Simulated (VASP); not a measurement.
# H (P6_3/mmc) in VASP: notebook, part 4 of 4

VASP 6.6.1.

## 6. Single point, PBE, collinear spin

This run uses another cell than the first one, of 62.20 Å³/atom.

INCAR

```
PREC = Accurate
ENCUT = 520
EDIFF = 1E-6
ISMEAR = 0
SIGMA = 0.05
LREAL = False
LASPH = True
NELM = 150
ALGO = Normal
ISIF = 2
LWAVE = False
LCHARG = True
ISPIN = 2
MAGMOM = 1.05 1.05
LORBIT = 11
GGA = PE
LELF = True
LVHAR = True
NBANDS = 12
```

KPOINTS

```
Automatic mesh
0
Gamma
  6 6 6
```

POSCAR

```
H
1.0
    5.6985316262      0.0000000000      0.0000000000
   -2.8492658131      4.9350731526      0.0000000000
    0.0000000000      0.0000000000      4.4233000000
H
2
Direct
    0.3333333333      0.6666666667      0.2500000000
    0.6666666667      0.3333333333      0.7500000000
```

Potentials or basis: VASP PAW PBE potentials, release 64 (H).

Started as:

```bash
$ cat potpaw_PBE.64/H/POTCAR > POTCAR
$ mpirun -np 1 vasp_std > vasp.out
```

OUTCAR:

```text
PREC = Accurate
   ENCUT = 520
   EDIFF = 1E-6
   ISMEAR = 0
   LREAL = False
   LASPH = True
   NELM = 150
   ISIF = 2
   ISPIN = 2
   LORBIT = 11
   GGA = PE

 ion  position               nearest neighbor table
   1  0.333  0.667  0.250-
   2  0.667  0.333  0.750-

  LATTYP: Found a hexagonal cell.
 ALAT       =     5.6985316262
 C/A-ratio  =     0.7762175048

  Lattice vectors:

 A1 = (   5.6985316262,   0.0000000000,   0.0000000000)
 A2 = (  -2.8492658131,   4.9350731526,   0.0000000000)
 A3 = (   0.0000000000,   0.0000000000,   4.4233000000)

Analysis of symmetry for initial positions (statically):
=====================================================================
 Subroutine PRICEL returns:
 Original cell was already a primitive cell.

 Routine SETGRP: Setting up the symmetry group for a
 hexagonal supercell.

 Subroutine GETGRP returns: Found 24 space group operations
 (whereof 12 operations were pure point group operations)
 out of a pool of 24 trial point group operations.

The static configuration has the point symmetry D_3d.
 The point group associated with its full space group is D_6h.

Analysis of symmetry for dynamics (positions and initial velocities):
=====================================================================
 Subroutine PRICEL returns:
 Original cell was already a primitive cell.

 Routine SETGRP: Setting up the symmetry group for a
 hexagonal supercell.

 Subroutine GETGRP returns: Found 24 space group operations
 (whereof 12 operations were pure point group operations)
 out of a pool of 24 trial point group operations.

The dynamic configuration has the point symmetry D_3d.
 The point group associated with its full space group is D_6h.

Analysis of structural, dynamic, and magnetic symmetry:
=====================================================================
 Subroutine PRICEL returns:
 Original cell was already a primitive cell.

 Routine SETGRP: Setting up the symmetry group for a
 hexagonal supercell.

 Subroutine GETGRP returns: Found 24 space group operations
 (whereof 12 operations were pure point group operations)
 out of a pool of 24 trial point group operations.

The overall configuration has the point symmetry D_3d.
 The point group associated with its full space group is D_6h.

 Subroutine INISYM returns: Found 24 space group operations
 (whereof 12 operations are pure point group operations),
 and found     1 'primitive' translations

----------------------------------------------------------------------------------------

                                     Primitive cell

  volume of cell :     124.3950

  direct lattice vectors                    reciprocal lattice vectors
     5.698531626  0.000000000  0.000000000     0.175483803  0.101315621  0.000000000
    -2.849265813  4.935073153  0.000000000     0.000000000  0.202631242  0.000000000
     0.000000000  0.000000000  4.423300000     0.000000000  0.000000000  0.226075554

  length of vectors
     5.698531626  5.698531626  4.423300000     0.202631242  0.202631242  0.226075554

  position of ions in fractional coordinates (direct lattice)
     0.333333333  0.666666667  0.250000000
     0.666666667  0.333333333  0.750000000

  ion indices of the primitive-cell ions
   primitive index   ion index
                 1           1
                 2           2

[... 84 lines left out ...]
   EMIN   =  10.00;   EMAX   =-10.00  energy-range for DOS
   EFERMI =   0.00;   METHOD = LEGACY
   ISMEAR =     0;   SIGMA  =   0.05  broadening in eV -4-tet -1-fermi 0-gaus
   EFERMI_NEDOS =   21; number of points for ismear=-14 and -15
   IALGO  =     38    algorithm
   IMIX   =      4    mixing-type and parameters
     AMIX     =   0.40;   BMIX     =  1.00
     AMIX_MAG =   1.60;   BMIX_MAG =  1.00
  volume/ion in A,a.u.               =      62.20       419.73
  Fermi-wavevector in a.u.,A,eV,Ry     =   0.413191  0.780817  2.322876  0.170727
  Thomas-Fermi vector in A             =   1.370658
   LORBIT       =     11    0 simple, 1 ext, 2 COOP (PROOUT), +10 PAW based schemes
   GGA     = PE    functional components
   LHFCALC =     F    Hartree Fock is set to
   AEXX    =    0.0000 exact exchange contribution
   IVDW    =     0    specifies the selected vdW correction
   LEPSILON=     F    determine dielectric tensor
   LRPA    =     F    only Hartree local field effects (RPA)
 spin polarized calculation
 Gauss-broadening in eV      SIGMA  =   0.05
  energy-cutoff  :      520.00
  volume of cell :      124.40
 maximum number of plane-waves:      3401
   NGX = 21   NGY = 21   NGZ = 17

 number of electron       2.0000000 magnetization       2.0000000

 Free energy of the ion-electron system (eV)
  ---------------------------------------------------
  ext. energy  EPLUGINS =         0.00000000
  ---------------------------------------------------
  free energy    TOTEN  =        -2.24095516 eV

  energy without entropy =       -2.24095516  energy(sigma->0) =       -2.24095516

 E-fermi :  -6.5980     XC(G=0):   0.2057

 val. band max:       -6.8652521401   @ k =   0.0000   0.0000   0.0000
 cond. band min:      -0.0414159305   @ k =   0.3333   0.3333   0.0000
 fundamental gap:      6.8238362096
 Fermi energy:        -6.5980320930

 spin component 1

 k-point     1 :       0.0000    0.0000    0.0000
  band No.  band energies     occupation
      1      -7.6648      1.00000
      2      -6.8653      1.00000
      3       0.7325      0.00000
      4       2.7617      0.00000
      5       2.7617      0.00000
      6       3.6743      0.00000
      7       3.6744      0.00000
      8       4.2033      0.00000
      9       5.1300      0.00000
     10       6.1177      0.00000
     11       8.2347      0.00000
     12       9.9165      0.00000
[... 333 lines left out ...]
      1      -7.1278      1.00000
      2      -7.1278      1.00000
      3       0.8582      0.00000
      4       0.8582      0.00000
      5       3.1809      0.00000
      6       3.1809      0.00000
      7       3.6645      0.00000
      8       3.6645      0.00000
      9       6.0487      0.00000
     10       6.0487      0.00000
     11       8.0804      0.00000
     12       8.0804      0.00000

 [... further k-points ...]

 spin component 2

 k-point     1 :       0.0000    0.0000    0.0000
  band No.  band energies     occupation
      1       2.3515      0.00000
      2       7.6920      0.00000
      3       7.6921      0.00000
      4       8.8300      0.00000
      5       9.3440      0.00000
      6       9.4008      0.00000
      7       9.4010      0.00000
      8       9.9859      0.00000
      9      12.0383      0.00000
     10      15.3349      0.00000
     11      15.4823      0.00000
     12      15.4834      0.00000
[... 333 lines left out ...]
      1       4.7300      0.00000
      2       4.7300      0.00000
      3       7.2493      0.00000
      4       7.2493      0.00000
      5       8.8926      0.00000
      6       8.8926      0.00000
      7      10.4927      0.00000
      8      10.4927      0.00000
      9      13.4002      0.00000
     10      13.4002      0.00000
     11      13.7912      0.00000
     12      13.7912      0.00000

 [... further k-points ...]

------------------------ aborting loop because EDIFF is reached ----------------------------------------

  FORCE on cell =-STRESS in cart. coord.  units (eV):
  Direction    XX          YY          ZZ          XY          YZ          ZX
  --------------------------------------------------------------------------------------
  -------------------------------------------------------------------------------------
  Total       -0.0052645     -0.0052645     -0.0011762      0.0000000      0.0000000      0.0000000
  in kB       -0.0678058     -0.0678058     -0.0151493      0.0000000      0.0000000      0.0000000
  external PRESSURE =      -0.0502536 kB  Pullay stress =       0.0000000 kB

 VOLUME and BASIS-vectors are now :
 -----------------------------------------------------------------------------
  energy-cutoff  :      520.00
  volume of cell :      124.40
      direct lattice vectors                 reciprocal lattice vectors
     5.698531626  0.000000000  0.000000000     0.175483803  0.101315621  0.000000000
    -2.849265813  4.935073153  0.000000000     0.000000000  0.202631242  0.000000000
     0.000000000  0.000000000  4.423300000     0.000000000  0.000000000  0.226075554

 POSITION                                       TOTAL-FORCE (eV/Angst)
 -----------------------------------------------------------------------------------
     -0.00000      3.29005      1.10583        -0.000000      0.000000      0.000000
      2.84927      1.64502      3.31747         0.000000     -0.000000      0.000000
 -----------------------------------------------------------------------------------
    total drift:                                0.000000     -0.000000      0.000000

  FREE ENERGIE OF THE ION-ELECTRON SYSTEM (eV)
  ---------------------------------------------------
  free  energy   TOTEN  =        -2.2409551585 eV

  energy  without entropy=       -2.2409551585  energy(sigma->0) =       -2.24095516

 total charge

# of ion       s       p       d       tot
------------------------------------------
    1        0.380   0.000   0.000   0.380
    2        0.380   0.000   0.000   0.380
--------------------------------------------------
tot          0.760   0.000   0.000   0.760

 magnetization (x)

# of ion       s       p       d       tot
------------------------------------------
    1        0.380   0.000   0.000   0.380
    2        0.380   0.000   0.000   0.380
--------------------------------------------------
tot          0.760   0.000   0.000   0.760
```

OSZICAR:

```text
N       E                     dE             d eps       ncg     rms          rms(c)
DAV:   1     0.392118345484E+01    0.39212E+01   -0.57139E+02  1344   0.105E+02
DAV:   2    -0.288949824125E+00   -0.42101E+01   -0.41175E+01  1628   0.184E+01
DAV:   3    -0.563953529701E+00   -0.27500E+00   -0.27473E+00  1728   0.454E+00
[... 13 lines left out ...]
DAV:  17    -0.224093019379E+01   -0.58255E-04   -0.30891E-09  1384   0.263E-04    0.174E-05
DAV:  18    -0.224093932428E+01   -0.91305E-05   -0.39750E-10  1204   0.920E-05    0.890E-06
DAV:  19    -0.224094978082E+01   -0.10457E-04   -0.30718E-10  1036   0.823E-05    0.637E-06
DAV:  20    -0.224095438788E+01   -0.46071E-05   -0.79964E-11  1092   0.386E-05    0.788E-07
DAV:  21    -0.224095515851E+01   -0.77063E-06   -0.59281E-12  1056   0.989E-06
   1 F= -.22409552E+01 E0= -.22409552E+01  d E =-.260577E-16  mag=     2.0000
```

It took 75 s on 1 thread of AMD EPYC 9755, shared host; peak memory 0.26 GiB.

Results:

* Free energy: -2.2410 eV
* Pressure: 0.0 GPa
* Band gap on the k mesh: 6.82 eV (least direct gap 7.19 eV)
* Net moment: 2.00 μB per cell
* Site moments: H +0.38 μB
* Valence electrons inside the program's atomic spheres: H 0.38

Levels at points of the mesh, in eV from the valence-band top:
Spin up:
```tsv
k point	band 1	band 2	band 3	band 4	band 5	band 6	band 7
(0.00, 0.00, 0.00)	-0.80	0.00	7.60	9.63	9.63	10.54	10.54
(0.50, 0.00, 0.00)	-0.52	-0.26	6.95	8.53	8.84	11.18	12.10
(0.00, 0.00, 0.50)	-0.29	-0.29	7.85	7.85	11.26	11.26	11.26
(0.50, 0.00, 0.50)	-0.25	-0.25	7.70	7.70	9.73	9.73	10.38
```
Spin down:
| k point | band 1 | band 2 | band 3 | band 4 |
| --- | --- | --- | --- | --- |
| (0.00, 0.00, 0.00) | 9.22 | 14.56 | 14.56 | 15.70 |
| (0.50, 0.00, 0.00) | 9.97 | 11.76 | 13.71 | 14.92 |
| (0.00, 0.00, 0.50) | 11.11 | 11.11 | 16.43 | 16.43 |
| (0.50, 0.00, 0.50) | 11.87 | 11.87 | 13.55 | 13.55 |

Caveat: the nearest neighbours stand farther apart than a usual bond. A k mesh can miss the band edges.

## 7. Overview

```tsv
cell	gap on the mesh (eV)	pressure (GPa)	moment (μB)
a = 5.566, b = 5.566, c = 4.495 Å, angles 90.0, 90.0, 120.0°, 2 atoms	6.84	0.0	2.00
a = 5.832, b = 5.832, c = 4.138 Å, angles 90.0, 90.0, 120.0°, 2 atoms	6.77	0.0	2.00
a = 5.699, b = 5.699, c = 4.352 Å, angles 90.0, 90.0, 120.0°, 2 atoms	6.81	0.0	2.00
a = 5.832, b = 5.832, c = 4.209 Å, angles 90.0, 90.0, 120.0°, 2 atoms	6.79	0.0	2.00
a = 5.699, b = 5.699, c = 4.423 Å, angles 90.0, 90.0, 120.0°, 2 atoms	6.82	0.0	2.00
```

Alike in all rows: task single point; level PBE; potentials or basis VASP PAW PBE potentials, release 64 (H); spin collinear; k mesh 6 × 6 × 6; cutoff (eV) 520; smearing gaussian 0.05 eV.

Caveats: the nearest neighbours stand farther apart than a usual bond.

Total energies depend on the potentials used, so only differences within one code and one set of settings carry meaning.
